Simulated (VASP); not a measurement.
Write the native input for VASP 6.6.1 that does the following.

```yaml
Task: single point
Functional: PBEsol
Potentials_or_basis: VASP PAW PBE potentials, release 64 (Pa, Rh_pv, Si)
Cutoff: 520 eV
k_mesh: 8 × 8 × 10
Occupations: gaussian, width 0.05 eV
Spin: collinear spin
Starting_moments: "[0.05, 0.0, 0.0] μB"
Dipole_correction: no
k_mesh_for_the_DOS: 12 × 12 × 15
Occupations_for_the_DOS: tetrahedron
Further_INCAR_settings: ALGO = Normal; EDIFF = 1e-06; NBANDS = 27
```

The system is PaSiRh.

```
CELL_PARAMETERS angstrom
4.27281 0.00000 0.00000
-2.13641 3.70037 0.00000
0.00000 0.00000 3.39818
ATOMIC_POSITIONS crystal
Pa 0.00000 0.00000 0.00000
Rh 0.66667 0.33333 0.50000
Si 0.33333 0.66667 0.50000
```

The input as run:

POSCAR

```
PaSiRh
1.0
    4.2728136118      0.0000000001      0.0000000000
   -2.1364068060      3.7003651334      0.0000000000
    0.0000000000      0.0000000000      3.3981789131
Pa Rh Si
1 1 1
Direct
    0.0000000000      0.0000000000      0.0000000000
    0.6666666667      0.3333333333      0.5000000000
    0.3333333333      0.6666666667      0.5000000000
```

INCAR.step1

```
SYSTEM = PaSiRh
PREC = Accurate ; ENCUT = 520
EDIFF = 1E-6 ; ISMEAR = 0
SIGMA = 0.05 ; LREAL = .False.
LASPH = .True. ; NELM = 150
ALGO = Normal ; ISIF = 2
LWAVE = .False. ; LCHARG = .True.
ISPIN = 2 ; MAGMOM = 0.05 0 0
LMAXMIX = 6 ; GGA = PS
NBANDS = 27
```

KPOINTS.step1

```
regular mesh
0
Gamma
  8 8 10
  0 0 0
```

INCAR.step2

```
SYSTEM = PaSiRh
PREC = Accurate ; ENCUT = 520
EDIFF = 1E-6 ; ISMEAR = -5
SIGMA = 0.05 ; LREAL = .False.
LASPH = .True. ; NELM = 150
ALGO = Normal ; ISIF = 2
LWAVE = .False. ; LCHARG = .False.
ISPIN = 2 ; MAGMOM = 0.05 0 0
LORBIT = 11 ; LMAXMIX = 6
GGA = PS ; NBANDS = 27
NEDOS = 2001 ; ICHARG = 11
```

KPOINTS.step2

```
regular mesh
0
Gamma
  12 12 15
  0 0 0
```

Potentials or basis: VASP PAW PBE potentials, release 64 (Pa, Rh_pv, Si).

Launch:

```sh
$ cat potpaw_PBE.64/Pa/POTCAR potpaw_PBE.64/Rh_pv/POTCAR potpaw_PBE.64/Si/POTCAR > POTCAR
$ cp INCAR.step1 INCAR
$ cp KPOINTS.step1 KPOINTS
$ mpirun -np 1 vasp_std > vasp.out
$ cp INCAR.step2 INCAR
$ cp KPOINTS.step2 KPOINTS
$ mpirun -np 1 vasp_std > vasp.out
```

Results of the run:

```json
{
  "Net moment": "0.00 μB per cell",
  "Valence electrons inside the program's atomic spheres": "Pa 10.78; Rh 14.00; Si 1.68"
}
```

Run time: 4 min on 1 thread of Intel(R) Xeon(R) 6975P-C (Granite Rapids) (shared host), peak memory 0.47 GiB.
